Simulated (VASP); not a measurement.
# AlH6C16Cl3 in VASP: a series of runs, part 2 of 3

VASP 6.6.1. Earlier steps stand in the parts before.

## (3) Single point, r2SCAN

Input file POSCAR:

```
AlH6C16Cl3
1.0
    5.0487420000      0.0000000000      0.0000000000
    2.5243710000      4.3723390000      0.0000000000
    0.0000000000      0.0000000000     16.7764260000
H C Al Cl
6 16 1 3
Direct
    0.1666666800      0.1666666700      0.0596074500
    0.6666667300      0.1666666700      0.0596074500
    0.1666666900      0.6666667000      0.0596074500
    0.6666667300      0.6666667000      0.0596074500
    0.0072300505      0.4859941174      0.3445031970
    0.5060453764      0.4880649473      0.3443601856
    0.1666666800      0.1666666700      0.1251756500
    0.6666667300      0.1666666700      0.1251756500
    0.1666666900      0.6666667000      0.1251756500
    0.6666667300      0.6666667000      0.1251756500
   -0.1666666700      0.3333333500      0.1558904800
    0.3333333700      0.3333333500      0.1558904800
   -0.1666666600      0.8333333700      0.1558904800
    0.3333333800      0.8333333700      0.1558904800
   -0.1627249728      0.3254824350      0.2491398017
    0.3372114389      0.3258159133      0.2491116180
   -0.1641028158      0.8291207819      0.2529686846
    0.3351862453      0.8289632360      0.2524908777
    0.0037150111     -0.0072461984      0.2705927791
    0.5040290025     -0.0080007970      0.2691651164
    0.0046387662      0.4904585282      0.2793439673
    0.5048579318      0.4909002515      0.2792229911
    1.4508859872      0.1916843174      0.5657184880
    1.5402235513      0.0046136048      0.4519162381
    1.2094453610      0.6700666029      0.5650209824
    1.5429461435      0.0044143905      0.6793824713
```

Input file INCAR.step1:

```
SYSTEM = AlH6C16Cl3
  ALGO = Normal
  EDIFF = 1E-5
  ENCUT = 580
  GGA = PE
  GGA_COMPAT = .False.
  ISMEAR = 0
  LASPH = .True.
  LCHARG = .False.
  LREAL = .False.
  LWAVE = .True.
  NBANDS = 66
  NELM = 120
  NELMDL = -8
  PREC = Accurate
  SIGMA = 0.05
```

Input file INCAR.step2:

```
SYSTEM = AlH6C16Cl3
  ALGO = Normal
  EDIFF = 1E-6
  ENCUT = 580
  GGA_COMPAT = .False.
  ISIF = 2
  ISMEAR = 0
  ISTART = 1
  LASPH = .True.
  LCHARG = .True.
  LELF = .True.
  LMIXTAU = .True.
  LREAL = .False.
  LVHAR = .True.
  LWAVE = .False.
  METAGGA = R2SCAN
  NBANDS = 66
  NELM = 120
  PREC = Accurate
  SIGMA = 0.05
```

Input file KPOINTS:

```
k-points
0
Gamma
  3 3 1
  0 0 0
```

Potentials or basis: VASP PAW PBE potentials, release 64 (H, C, Al, Cl).

Run with:

```
$ cat potpaw_PBE.64/H/POTCAR potpaw_PBE.64/C/POTCAR potpaw_PBE.64/Al/POTCAR potpaw_PBE.64/Cl/POTCAR > POTCAR
$ cp INCAR.step1 INCAR
$ mpirun -np 1 vasp_std > vasp.out
$ cp INCAR.step2 INCAR
$ mpirun -np 1 vasp_std > vasp.out
```

OUTCAR:

```text
SYSTEM = AlH6C16Cl3
   EDIFF = 1E-6
   ENCUT = 580
   ISIF = 2
   ISMEAR = 0
   ISTART = 1
   LASPH = .True.
   LREAL = .False.
   METAGGA = R2SCAN
   NELM = 120
   PREC = Accurate

 ion  position               nearest neighbor table
   1  0.167  0.167  0.060-   7 1.10
   2  0.667  0.167  0.060-   8 1.10
   3  0.167  0.667  0.060-   9 1.10
   4  0.667  0.667  0.060-  10 1.10
   5  0.007  0.486  0.345-  21 1.09
   6  0.506  0.488  0.344-  22 1.09
   7  0.167  0.167  0.125-   1 1.10  14 1.55  11 1.55  12 1.55
   8  0.667  0.167  0.125-   2 1.10  11 1.55  13 1.55  12 1.55
   9  0.167  0.667  0.125-   3 1.10  13 1.55  12 1.55  14 1.55
  10  0.667  0.667  0.125-   4 1.10  13 1.55  14 1.55  11 1.55
  11  0.833  0.333  0.156-   8 1.55   7 1.55  10 1.55  15 1.56
  12  0.333  0.333  0.156-   9 1.55   8 1.55   7 1.55  16 1.56
  13  0.833  0.833  0.156-  10 1.55   8 1.55   9 1.55  17 1.63
  14  0.333  0.833  0.156-   7 1.55  10 1.55   9 1.55  18 1.62
  15  0.837  0.325  0.249-  19 1.50  22 1.54  21 1.54  11 1.56
  16  0.337  0.326  0.249-  20 1.50  22 1.54  21 1.54  12 1.56
  17  0.836  0.829  0.253-  20 1.48  19 1.48  21 1.55  13 1.63
  18  0.335  0.829  0.252-  20 1.48  19 1.48  22 1.54  14 1.62
  19  0.004  0.993  0.271-  17 1.48  18 1.48  15 1.50
  20  0.504  0.992  0.269-  17 1.48  18 1.48  16 1.50
  21  0.005  0.490  0.279-   5 1.09  15 1.54  16 1.54  17 1.55
  22  0.505  0.491  0.279-   6 1.09  15 1.54  16 1.54  18 1.54
  23  0.451  0.192  0.566-  26 2.08  24 2.08  25 2.09
  24  0.540  0.005  0.452-  23 2.08
  25  0.209  0.670  0.565-  23 2.09
  26  0.543  0.004  0.679-  23 2.08

  LATTYP: Found a hexagonal cell.
 ALAT       =     5.0487421480
 C/A-ratio  =     3.3228922192

  Lattice vectors:

 A1 = (  -2.5243710000,  -4.3723390000,   0.0000000000)
 A2 = (   5.0487420000,   0.0000000000,   0.0000000000)
 A3 = (   0.0000000000,   0.0000000000,  16.7764260000)

[... 175 lines left out ...]
  volume/ion in A,a.u.               =      14.24        96.12
  Fermi-wavevector in a.u.,A,eV,Ry     =   1.036538  1.958773 14.618254  1.074411
  Thomas-Fermi vector in A             =   2.170934
   LORBIT       =      0    0 simple, 1 ext, 2 COOP (PROOUT), +10 PAW based schemes
   METAGGA = R2SCAN    functional components
   LHFCALC =     F    Hartree Fock is set to
   AEXX    =    0.0000 exact exchange contribution
   IVDW    =     0    specifies the selected vdW correction
   LEPSILON=     F    determine dielectric tensor
   LRPA    =     F    only Hartree local field effects (RPA)
 non-spin polarized calculation
 Gauss-broadening in eV      SIGMA  =   0.05
  energy-cutoff  :      580.00
  volume of cell :      370.34
 maximum number of plane-waves:     11778
   NGX = 19   NGY = 19   NGZ = 65

 number of electron      94.0000004 magnetization

 Free energy of the ion-electron system (eV)
  ---------------------------------------------------
  ext. energy  EPLUGINS =         0.00000000
  ---------------------------------------------------
  free energy    TOTEN  =      -206.46210833 eV

  energy without entropy =     -206.45353880  energy(sigma->0) =     -206.45782356

 E-fermi :   2.3177     XC(G=0):  -7.3598

 val. band max:        2.3028097732   @ k =  -0.3333   0.3333   0.0000
 cond. band min:       2.5643839572   @ k =   0.3333   0.3333   0.0000
 fundamental gap:      0.2615741840
 Fermi energy:         2.3176579957

 k-point     1 :       0.0000    0.0000    0.0000
  band No.  band energies     occupation
      1     -19.9237      2.00000
      2     -17.0909      2.00000
      3     -16.4165      2.00000
      4     -15.7565      2.00000
      5     -15.5770      2.00000
      6     -14.5533      2.00000
[... 299 lines left out ...]
     58       7.9103      0.00000
     59       8.1508      0.00000
 [bands above 59 left out]

------------------------ aborting loop because EDIFF is reached ----------------------------------------

  FORCE on cell =-STRESS in cart. coord.  units (eV):
  Direction    XX          YY          ZZ          XY          YZ          ZX
  --------------------------------------------------------------------------------------
  -------------------------------------------------------------------------------------
  Total        0.8458207     -1.7257988     -3.2564082      0.0262244     -0.0256244     -0.0549371
  in kB        3.6592529     -7.4662806    -14.0881178      0.1134540     -0.1108583     -0.2376730
  external PRESSURE =      -5.9650485 kB  Pullay stress =       0.0000000 kB

 VOLUME and BASIS-vectors are now :
 -----------------------------------------------------------------------------
  energy-cutoff  :      580.00
  volume of cell :      370.34
      direct lattice vectors                 reciprocal lattice vectors
     5.048742000  0.000000000  0.000000000     0.198069143 -0.114355268  0.000000000
     2.524371000  4.372339000  0.000000000     0.000000000  0.228710537  0.000000000
     0.000000000  0.000000000 16.776426000     0.000000000  0.000000000  0.059607452

 POSITION                                       TOTAL-FORCE (eV/Angst)
 -----------------------------------------------------------------------------------
      1.26219      0.72872      1.00000         0.003072     -0.032843      0.043520
      3.78656      0.72872      1.00000        -0.002420     -0.038259      0.049592
      2.52437      2.91489      1.00000        -0.009802      0.045166      0.021151
      5.04874      2.91489      1.00000         0.009347      0.047254      0.009474
      1.26333      2.12493      5.77953         0.000619      0.000576      0.060012
      3.78695      2.13399      5.77713         0.000009     -0.000762      0.064863
[... 18 lines left out ...]
      2.74893      2.92976      9.47903        -0.001440     -0.047942      0.000693
      2.75234      0.01930     11.39761        -0.003056      0.013029     -0.043476
 -----------------------------------------------------------------------------------
    total drift:                               -0.000229     -0.003871     -0.000424

  FREE ENERGIE OF THE ION-ELECTRON SYSTEM (eV)
  ---------------------------------------------------
  free  energy   TOTEN  =      -206.4621083276 eV

  energy  without entropy=     -206.4535387992  energy(sigma->0) =     -206.45782356
```

OUTCAR.step1:

```text
SYSTEM = AlH6C16Cl3
   EDIFF = 1E-5
   ENCUT = 580
   GGA = PE
   ISMEAR = 0
[... 589 lines left out ...]
      1.26333      2.12493      5.77953         0.000180     -0.000253      0.217827
      3.78695      2.13399      5.77713        -0.000748     -0.005325      0.223281
[... 18 lines left out ...]
      2.74893      2.92976      9.47903        -0.003751      0.189445      0.005577
      2.75234      0.01930     11.39761        -0.005292     -0.086114      0.249265
 -----------------------------------------------------------------------------------
    total drift:                               -0.000130     -0.000706     -0.003282

  FREE ENERGIE OF THE ION-ELECTRON SYSTEM (eV)
  ---------------------------------------------------
  free  energy   TOTEN  =      -178.1862706064 eV

  energy  without entropy=     -178.1789376234  energy(sigma->0) =     -178.18260411
```

It took 31 min on 1 thread of Intel Xeon 8259CL, shared host; peak memory 0.63 GiB.

Results:

* Free energy: -206.4621 eV
* Largest force: 1.659 eV/Å
* Band gap on the k mesh: zero (filled and empty bands touch)

Forces on the atoms (eV/Å):
```
H    0.003 -0.033  0.044
H   -0.002 -0.038  0.050
H   -0.010  0.045  0.021
H    0.009  0.047  0.009
H    0.001  0.001  0.060
H    0.000 -0.001  0.065
C   -0.011  0.012  1.308
C    0.011  0.018  1.333
C    0.013 -0.042  1.327
C   -0.013 -0.056  1.275
C    0.010  0.125 -1.076
C   -0.003  0.131 -1.144
C   -0.019 -0.073 -1.615
C    0.019 -0.125 -1.655
C    0.001  0.011 -0.004
C   -0.001  0.011  0.001
C    0.002 -0.017 -0.009
C    0.000 -0.014  0.000
C    0.000 -0.001  0.038
C   -0.002 -0.002  0.028
C   -0.002  0.004 -0.025
C    0.001  0.004 -0.033
Al  -0.002  0.016 -0.003
Cl  -0.001  0.012  0.046
Cl  -0.001 -0.048  0.001
Cl  -0.003  0.013 -0.043
```

Caveat: the k points lie up to 0.48 Å⁻¹ apart; there is no dipole correction, which matters where the two faces differ; the PAW data sets were made with another functional, which shifts forces and pressure a little.

(Part 2 of 3 ends here.)

The gap in the log of VASP goes by the Fermi energy; the results here count the filled bands.